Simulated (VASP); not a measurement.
# Nb5N (P-62m) in VASP: single point with PBE

Aim: the single point of Nb5N with PBE.

All numbers are computed with VASP 6.6.1; they aren't measurements. Logs are shortened: lines on timing, memory, paths and dates and some standing lists are left out, and cuts for length are marked.

## Step 1: The cell of the first run

It takes space group P-62m (No. 189, hexagonal). The conventional cell has a = 4.959 Å, b = 4.959 Å, c = 4.671 Å, α = 90.00°, β = 90.00°, γ = 120.00°. Within 3.7 Å of Nb (site symmetry m2m) lie 10 Nb at 2.81 to 2.89 Å and 2 N at 2.84 Å. Within 3.8 Å of Nb (site symmetry -6) lie 3 N at 2.86 Å and 9 Nb at 2.86 to 2.87 Å. Within 3.7 Å of N (site symmetry -62m) lie 12 Nb at 2.84 to 2.86 Å.

The cell was generated, and may not be a known phase.

## Step 2: Single point, PBE

Input file INCAR:

```
PREC = Accurate
ENCUT = 600
EDIFF = 1E-6
ISMEAR = 0
SIGMA = 0.2
LREAL = False
LASPH = True
NELM = 120
ALGO = Normal
ISIF = 2
LWAVE = False
LCHARG = False
GGA = PE
NBANDS = 44
GGA_COMPAT = False
```

Input file KPOINTS:

```
regular mesh
0
Gamma
  4 4 3
```

Input file POSCAR:

```
Nb5N
1.0
    4.9589326602      0.0000000027      0.0000000000
   -2.4794663324      4.2945616581      0.0000000000
    0.0000000000      0.0000000000      4.6705770708
Nb N
5 1
Direct
    0.0000000000      0.6729361576      0.0000000000
    0.3333333333      0.6666666667      0.5000000000
    0.6729361576      0.0000000000      0.0000000000
    0.6666666667      0.3333333333      0.5000000000
    0.3270638424      0.3270638424      0.0000000000
    0.0000000000      0.0000000000      0.5000000000
```

Potentials or basis: VASP PAW PBE potentials, release 64 (Nb_sv, N).

Launch:

```console
cat potpaw_PBE.64/Nb_sv/POTCAR potpaw_PBE.64/N/POTCAR > POTCAR
mpirun -np 1 vasp_std > vasp.out
```

OUTCAR:

```text
PREC = Accurate
   ENCUT = 600
   EDIFF = 1E-6
   ISMEAR = 0
   LREAL = False
   LASPH = True
   NELM = 120
   ISIF = 2
   GGA = PE

 ion  position               nearest neighbor table
   1  0.000  0.673  0.000-   3 2.81   5 2.81   2 2.87   2 2.87   4 2.87   4 2.87   5 2.89   3 2.89
                             5 2.89   3 2.89
   2  0.333  0.667  0.500-   4 2.86   4 2.86   4 2.86   1 2.87   1 2.87   3 2.87   3 2.87   5 2.87
                             5 2.87
   3  0.673  0.000  0.000-   1 2.81   5 2.81   4 2.87   4 2.87   2 2.87   2 2.87   5 2.89   1 2.89
                             1 2.89   5 2.89
   4  0.667  0.333  0.500-   2 2.86   2 2.86   2 2.86   3 2.87   3 2.87   1 2.87   1 2.87   5 2.87
                             5 2.87
   5  0.327  0.327  0.000-   3 2.81   1 2.81   4 2.87   4 2.87   2 2.87   2 2.87   3 2.89   1 2.89
                             1 2.89   3 2.89
   6  0.000  0.000  0.500-

  LATTYP: Found a hexagonal cell.
 ALAT       =     4.9589326602
 C/A-ratio  =     0.9418512795

  Lattice vectors:

 A1 = (   4.9589326602,   0.0000000027,   0.0000000000)
 A2 = (  -2.4794663324,   4.2945616581,   0.0000000000)
 A3 = (   0.0000000000,   0.0000000000,   4.6705770708)

Analysis of symmetry for initial positions (statically):
=====================================================================
 Subroutine PRICEL returns:
 Original cell was already a primitive cell.

 Routine SETGRP: Setting up the symmetry group for a
 hexagonal supercell.

 Subroutine GETGRP returns: Found 12 space group operations
 (whereof 12 operations were pure point group operations)
 out of a pool of 24 trial point group operations.

The static configuration has the point symmetry D_3h.

Analysis of symmetry for dynamics (positions and initial velocities):
=====================================================================
 Subroutine PRICEL returns:
 Original cell was already a primitive cell.

 Routine SETGRP: Setting up the symmetry group for a
 hexagonal supercell.

 Subroutine GETGRP returns: Found 12 space group operations
 (whereof 12 operations were pure point group operations)
 out of a pool of 24 trial point group operations.

The dynamic configuration has the point symmetry D_3h.

 Subroutine INISYM returns: Found 12 space group operations
 (whereof 12 operations are pure point group operations),
 and found     1 'primitive' translations

----------------------------------------------------------------------------------------

                                     Primitive cell

  volume of cell :      99.4667

  direct lattice vectors                    reciprocal lattice vectors
     4.958932660  0.000000003  0.000000000     0.201656297  0.116426318  0.000000000
    -2.479466332  4.294561658  0.000000000    -0.000000000  0.232852635  0.000000000
     0.000000000  0.000000000  4.670577071     0.000000000  0.000000000  0.214106305

  length of vectors
     4.958932660  4.958932660  4.670577071     0.232852635  0.232852635  0.214106305

  position of ions in fractional coordinates (direct lattice)
     0.000000000  0.672936158  0.000000000
     0.333333333  0.666666667  0.500000000
     0.672936158  0.000000000  0.000000000
     0.666666667  0.333333333  0.500000000
     0.327063842  0.327063842  0.000000000
     0.000000000  0.000000000  0.500000000

  ion indices of the primitive-cell ions
   primitive index   ion index
                 1           1
                 2           2
                 3           3
                 4           4
                 5           5
                 6           6

----------------------------------------------------------------------------------------

 KPOINTS: regular mesh

Automatic generation of k-mesh.
 Grid dimensions read from file:
 generate k-points for:    4    4    3

 Generating k-lattice:

  Cartesian coordinates                     Fractional coordinates (reciprocal lattice)
     0.050414074  0.029106579  0.000000000     0.250000000  0.000000000  0.000000000
    -0.000000000  0.058213159  0.000000000     0.000000000  0.250000000  0.000000000
     0.000000000  0.000000000  0.071368768     0.000000000  0.000000000  0.333333333

  Length of vectors
     0.058213159  0.058213159  0.071368768

  Shift w.r.t. Gamma in fractional coordinates (k-lattice)
     0.000000000  0.000000000  0.000000000

 Subroutine IBZKPT returns following result:
 ===========================================

 Found      8 irreducible k-points:

 Following reciprocal coordinates:
            Coordinates               Weight
  0.000000  0.000000  0.000000      1.000000
  0.250000  0.000000  0.000000      6.000000
  0.500000  0.000000  0.000000      3.000000
  0.250000  0.250000  0.000000      6.000000
  0.000000  0.000000  0.333333      2.000000
  0.250000  0.000000  0.333333     12.000000
  0.500000  0.000000  0.333333      6.000000
  0.250000  0.250000  0.333333     12.000000
   k-points           NKPTS =      8   k-points in BZ     NKDIM =      8   number of bands    NBANDS=     44
   number of dos      NEDOS =    301   number of ions     NIONS =      6
   total plane-waves  NPLWV =  64000
   dimension x,y,z NGX =    40 NGY =   40 NGZ =   40
   dimension x,y,z NGXF=    80 NGYF=   80 NGZF=   80
   ions per type =               5   1
   NGX,Y,Z   is equivalent  to a cutoff of  13.41, 13.41, 14.24 a.u.
   NGXF,Y,Z  is equivalent  to a cutoff of  26.82, 26.82, 28.48 a.u.
 SYSTEM =  unknown system
   PREC   = accura    normal or accurate (medium, high low for compatibility)
   ISTART =      0    job   : 0-new  1-cont  2-samecut
   ICHARG =      2    charge: 1-file 2-atom 10-const
   ISPIN  =      1    spin polarized calculation?
   LNONCOLLINEAR =      F non collinear calculations
   LSORBIT =      F    spin-orbit coupling
   LASPH  =      T    aspherical Exc in radial PAW
   ENCUT  =  600.0 eV  44.10 Ry    6.64 a.u.   9.90  9.90  9.33*2*pi/ulx,y,z
   NELM   =    120;   NELMIN=  2; NELMDL= -5     # of ELM steps
   EDIFF  = 0.1E-05   stopping-criterion for ELM
   LREAL  =      F    real-space projection
   EDIFFG = 0.1E-04   stopping-criterion for IOM
   NSW    =      0    number of steps for IOM
   IBRION =     -1    ionic relax: 0-MD 1-quasi-New 2-CG
   NFREE  =      0    steps in history (QN), initial steepest desc. (CG)
   ISIF   =      2    stress and relaxation
   ISYM   =      2    0-nonsym 1-usesym 2-fastsym
   POTIM  = 0.5000    time-step for ionic-motion
   TEBEG  =    0.0;   TEEND  =   0.0 temperature during run
   PSTRESS=    0.0 pullay stress
   NELECT =      70.0000    total number of electrons
   NUPDOWN=      -1.0000    fix difference up-down
   EMIN   =  10.00;   EMAX   =-10.00  energy-range for DOS
   EFERMI =   0.00;   METHOD = LEGACY
   ISMEAR =     0;   SIGMA  =   0.20  broadening in eV -4-tet -1-fermi 0-gaus
   EFERMI_NEDOS =   21; number of points for ismear=-14 and -15
   IALGO  =     38    algorithm
   IMIX   =      4    mixing-type and parameters
     AMIX     =   0.40;   BMIX     =  1.00
     AMIX_MAG =   1.60;   BMIX_MAG =  1.00
  volume/ion in A,a.u.               =      16.58       111.87
  Fermi-wavevector in a.u.,A,eV,Ry     =   1.456180  2.751781 28.850601  2.120459
  Thomas-Fermi vector in A             =   2.573128
   LORBIT       =      0    0 simple, 1 ext, 2 COOP (PROOUT), +10 PAW based schemes
   GGA     = PE    functional components
   LHFCALC =     F    Hartree Fock is set to
   AEXX    =    0.0000 exact exchange contribution
   IVDW    =     0    specifies the selected vdW correction
   LEPSILON=     F    determine dielectric tensor
   LRPA    =     F    only Hartree local field effects (RPA)
 non-spin polarized calculation
 Gauss-broadening in eV      SIGMA  =   0.20
  energy-cutoff  :      600.00
  volume of cell :       99.47
 maximum number of plane-waves:      3338
 NGX is ok and might be reduce to    40

 number of electron      70.0000003 magnetization

 Free energy of the ion-electron system (eV)
  ---------------------------------------------------
  ext. energy  EPLUGINS =         0.00000000
  ---------------------------------------------------
  free energy    TOTEN  =       -55.17170834 eV

  energy without entropy =      -55.06597181  energy(sigma->0) =      -55.11884008

 E-fermi :  10.8233     XC(G=0): -12.3390

 val. band max:       10.7403795851   @ k =   0.2500   0.2500   0.3333
 cond. band min:      10.8589341387   @ k =   0.2500   0.2500   0.0000
 fundamental gap:      0.1185545537
 Fermi energy:        10.8232599744

 k-point     1 :       0.0000    0.0000    0.0000
  band No.  band energies     occupation
      1     -43.9794      2.00000
      2     -43.7262      2.00000
      3     -43.6724      2.00000
      4     -43.6411      2.00000
      5     -43.6411      2.00000
      6     -20.6412      2.00000
[... 36 lines left out ...]
     43      13.2807      0.00000
     44      14.0310      0.00000

 k-point     2 :       0.2500    0.0000    0.0000
  band No.  band energies     occupation
      1     -43.9376      2.00000
      2     -43.7299      2.00000
      3     -43.7138      2.00000
      4     -43.6515      2.00000
      5     -43.6294      2.00000
      6     -20.5628      2.00000
[... 36 lines left out ...]
     43      13.4724      0.00000
     44      13.7165      0.00000

 k-point     3 :       0.5000    0.0000    0.0000
  band No.  band energies     occupation
      1     -43.8592      2.00000
      2     -43.8061      2.00000
      3     -43.7112      2.00000
      4     -43.6523      2.00000
      5     -43.6353      2.00000
      6     -20.5848      2.00000
[... 224 lines left out ...]
     43      13.2940      0.00000
     44      14.0889      0.00000

 k-point     8 :       0.2500    0.2500    0.3333
  band No.  band energies     occupation
      1     -43.8223      2.00000
      2     -43.7466      2.00000
      3     -43.7431      2.00000
      4     -43.6870      2.00000
      5     -43.6666      2.00000
      6     -20.5314      2.00000
[... 36 lines left out ...]
     43      13.2378      0.00000
     44      13.9650      0.00000

------------------------ aborting loop because EDIFF is reached ----------------------------------------

  FORCE on cell =-STRESS in cart. coord.  units (eV):
  Direction    XX          YY          ZZ          XY          YZ          ZX
  --------------------------------------------------------------------------------------
  -------------------------------------------------------------------------------------
  Total       -0.6510565     -0.6510565      0.0315709     -0.0000000      0.0000000      0.0000000
  in kB      -10.4870096    -10.4870096      0.5085341     -0.0000000      0.0000000      0.0000000
  external PRESSURE =      -6.8218284 kB  Pullay stress =       0.0000000 kB

 VOLUME and BASIS-vectors are now :
 -----------------------------------------------------------------------------
  energy-cutoff  :      600.00
  volume of cell :       99.47
      direct lattice vectors                 reciprocal lattice vectors
     4.958932660  0.000000003  0.000000000     0.201656297  0.116426318  0.000000000
    -2.479466332  4.294561658  0.000000000    -0.000000000  0.232852635  0.000000000
     0.000000000  0.000000000  4.670577071     0.000000000  0.000000000  0.214106305

 POSITION                                       TOTAL-FORCE (eV/Angst)
 -----------------------------------------------------------------------------------
     -1.66852      2.88997      0.00000        -0.027976      0.048456     -0.000000
     -0.00000      2.86304      2.33529         0.000000      0.000000      0.000000
      3.33705      0.00000      0.00000         0.055953      0.000000      0.000000
      2.47947      1.43152      2.33529         0.000000      0.000000      0.000000
      0.81094      1.40460      0.00000        -0.027976     -0.048456     -0.000000
      0.00000      0.00000      2.33529         0.000000      0.000000      0.000000
 -----------------------------------------------------------------------------------
    total drift:                                0.000000      0.000000      0.000000

  FREE ENERGIE OF THE ION-ELECTRON SYSTEM (eV)
  ---------------------------------------------------
  free  energy   TOTEN  =       -55.1717083427 eV

  energy  without entropy=      -55.0659718113  energy(sigma->0) =      -55.11884008
```

It took 99 s on 1 thread of Intel Xeon (Emerald Rapids), shared host; peak memory 0.24 GiB.

Results:

| Property | Result |
| --- | --- |
| Free energy | -55.1717 eV |
| Pressure | -0.7 GPa |
| Largest force | 0.056 eV/Å |
| Band gap on the k mesh | zero (bands 35 and 36 overlap by 0.58 eV) |

Forces in eV/Å, atoms in the order of the input:
```
Nb  -0.028  0.048  0.000
Nb   0.000  0.000  0.000
Nb   0.056  0.000  0.000
Nb   0.000  0.000  0.000
Nb  -0.028 -0.048  0.000
N    0.000  0.000  0.000
```

Caveat: the k points lie up to 0.45 Å⁻¹ apart, too coarse for converged energies and pressures of a metal.

The gap in the log of VASP goes by the Fermi energy; the results here count the filled bands.